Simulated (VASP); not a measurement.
A run of VASP 6.6.1 is set up as follows.

INCAR

```
  PREC = Accurate
  ENCUT = 520
  EDIFF = 1E-6
  ISMEAR = 0
  SIGMA = 0.1
  LREAL = F
  LASPH = T
  NELM = 100
  ALGO = Normal
  ISIF = 2
  LWAVE = F
  LCHARG = T
  LDIPOL = T
  IDIPOL = 3
  DIPOL = 0.5 0.5 0.331
  GGA = PE
  LELF = T
  LVHAR = T
  LVACPOTAV = T
  NBANDS = 86
```

File KPOINTS:

```
Automatic mesh
0
Gamma
  5 6 1
```

POSCAR

```
Ti6H
1.0
    5.6639455763      0.0000000000      0.0000000000
    0.0000000000      4.5793473381      0.0000000000
    0.0000000000      0.0000000000     24.5506933039
Ti H
12 2
Direct
    0.2500000000      0.0000000000      0.1629281891
    0.7500000000      0.0000000000      0.1629281891
    0.0000000000      0.5000000000      0.2167736627
    0.5000000000      0.5000000000      0.2167736627
    0.2500000000      0.0000000000      0.2706191363
    0.7500000000      0.0000000000      0.2706191363
    0.2500000000      0.5000000000      0.3256599435
    0.7500000000      0.5000000000      0.3256599435
    0.0000000000      0.0000000000      0.3779650127
    0.5000000000      0.0000000000      0.3779650127
    0.2500000000      0.5000000000      0.4297513383
    0.7500000000      0.5000000000      0.4297513383
   -0.1042559453      0.0000000000      0.5356546612
    0.1042559453      0.0000000000      0.5356546612
```

Potentials or basis: VASP PAW PBE potentials, release 64 (Ti_sv, H).

Run with:

```bash
$ cat potpaw_PBE.64/Ti_sv/POTCAR potpaw_PBE.64/H/POTCAR > POTCAR
$ mpirun -np 1 vasp_std > vasp.out
```

Estimate the band gap on the k mesh.

zero (bands 73 and 74 overlap by 0.12 eV).

Estimate the largest force.

4.268 eV/Å.

Forces on the atoms (eV/Å):
```
Ti   0.002  0.000  0.383
Ti  -0.002  0.000  0.383
Ti   0.000  0.000 -0.007
Ti   0.000  0.000 -0.006
Ti   0.015  0.000 -0.352
Ti  -0.015  0.000 -0.352
Ti   0.004  0.000 -0.012
Ti  -0.004  0.000 -0.012
Ti   0.000  0.000 -0.048
Ti   0.000  0.000  0.019
Ti   0.055  0.000 -0.007
Ti  -0.055  0.000 -0.007
H    4.268  0.000  0.007
H   -4.268  0.000  0.007
```

Time and hardware: the PBE single point behind this (14 atoms in its input) took 69 min on one MPI rank of AMD EPYC 7R13. The host was shared, so the time is rough.
